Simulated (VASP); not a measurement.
Input of a VASP 6.6.1 run:

INCAR

```
PREC = Accurate ; ENCUT = 500
EDIFF = 1E-7 ; ISMEAR = -1
SIGMA = 0.08 ; LREAL = False
LASPH = True ; NELM = 120
ALGO = Normal ; ISIF = 3
LWAVE = False ; LCHARG = False
GGA = PS ; IBRION = 2
NSW = 32 ; EDIFFG = -0.005
PSTRESS = 3200.0 ; GGA_COMPAT = False
NELMIN = 4
```

File KPOINTS:

```
Automatic mesh
0
Gamma
  24 24 13
```

Contents of POSCAR:

```
B
1.0
    1.6647145096      0.0000000000      0.0000000000
   -0.8323572548      1.4416850554      0.0000000000
    0.0000000000      0.0000000000      3.0026003224
B
2
Direct
    0.3333333333      0.6666666667      0.2500000000
    0.6666666667      0.3333333333      0.7500000000
```

Potentials or basis: VASP PAW PBE potentials, release 64 (B).

Launch:

```console
$ cat potpaw_PBE.64/B/POTCAR > POTCAR
$ mpirun -np 1 vasp_std > vasp.out
```

Problem. Predict the relaxed volume.

Solution. 3.61 Å³/atom.

Problem. Estimate the space group after relaxing (to 0.1 Å).

Solution. P6_3/mmc (No. 194).

Problem. Estimate the band gap on the k mesh.

Solution. Zero (bands 3 and 4 overlap by 10.75 eV).

Final structure:
```yaml
crystal:
  lattice:
    - [1.66584, 0.00000, 0.00000]
    - [-0.83292, 1.44266, 0.00000]
    - [0.00000, 0.00000, 3.00293]
  atoms:
    - { symbol: B, position: [0.33333, 0.66667, 0.25000] }
    - { symbol: B, position: [0.66667, 0.33333, 0.75000] }
```

Caveat: the cell is relaxed towards a set pressure, so the run minimises the enthalpy, not the energy; the PAW data sets were made with another functional, which shifts forces and pressure a little.

Cost: the PBEsol cell relaxation behind this (2 atoms in its input) took 21 s of wall time on one MPI rank of Intel Xeon (Emerald Rapids). The host was shared with other jobs, which can slow a run.
